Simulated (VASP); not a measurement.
PtSe: single point with PBE

The system is PtSe.

```
CELL_PARAMETERS angstrom
0.02798 2.79841 2.79841
2.79841 0.02798 2.79841
2.82640 2.82640 0.00000
ATOMIC_POSITIONS crystal
Pt 0.50000 0.50000 0.50000
Se 0.00000 0.00000 0.00000
```

```json
{
  "Program": "VASP 6.6.1",
  "Task": "single point",
  "Functional": "PBE",
  "Potentials or basis": "VASP PAW PBE potentials, release 64 (Pt, Se)",
  "Cutoff": "500 eV",
  "k mesh": "7 × 7 × 7",
  "Occupations": "fermi-dirac, width 0.05 eV",
  "Spin": "no spin polarisation"
}
```

| Quantity | Value |
| --- | --- |
| Pressure | -14.6 GPa |
| Band gap on the k mesh | zero (bands 8 and 9 overlap by 3.14 eV) |

Stress tensor (GPa, compression positive):
```
-14.63  -0.38   0.00
 -0.38 -14.63   0.00
  0.00   0.00 -14.64
```

Levels at points of the mesh, in eV from the Fermi level:
| k point | band 6 | band 7 | band 8 | band 9 | band 10 | band 11 |
| --- | --- | --- | --- | --- | --- | --- |
| (0.00, 0.00, 0.00) | -2.14 | -1.12 | -1.06 | -0.99 | 0.61 | 10.36 |

It took 23 s on 1 thread of Intel Xeon 8481C, with other jobs on the host, peak memory 0.19 GiB.

Caveat: the cell stands under tension; spin-orbit coupling is left out, which moves the levels of the heavy elements.
